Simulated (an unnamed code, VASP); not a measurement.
**Ni: VASP beside the unnamed code**

```
Ni
1.0
     0.00000    1.76598    1.76598
     1.76598    0.00000    1.76598
     3.53196    3.53196    0.00000
Ni
2
Direct
  0.00000 0.00000 0.00000
  0.00000 0.00000 0.50000
```

Alike in both runs: task single point; functional r2SCAN; k mesh 12 × 12 × 6; occupations fermi-dirac, width 0.05 eV; collinear spin.

|  | VASP | unnamed code |
| --- | --- | --- |
| version | VASP 6.6.1 | unnamed code |
| potentials or method | VASP PAW PBE potentials, release 64 (Ni) | PAW, plane waves, scalar-relativistic |
| plane-wave cutoff (eV) | 520 | 500 |
| valence electrons in the cell | 20 | 36 |

```tsv
	VASP	unnamed code	unnamed code less VASP
pressure (GPa)	-8.7	-9.1	-0.41
net moment per atom (μB)	0.73	0.74	+0.013
size of the moment on the site where the two differ most (μB)	0.76	0.82	+0.059
```

VASP's potentials were made for PBE, not for r2SCAN. Site moments also hang on the region over which each program counts them. With one functional, cell and mesh, what is left measures potentials, basis and numerics. VASP's potentials hold 20 valence electrons a cell and the unnamed code's 36, so a difference there can come from the potentials and not from the codes. The unnamed code's warnings: no starting moments.
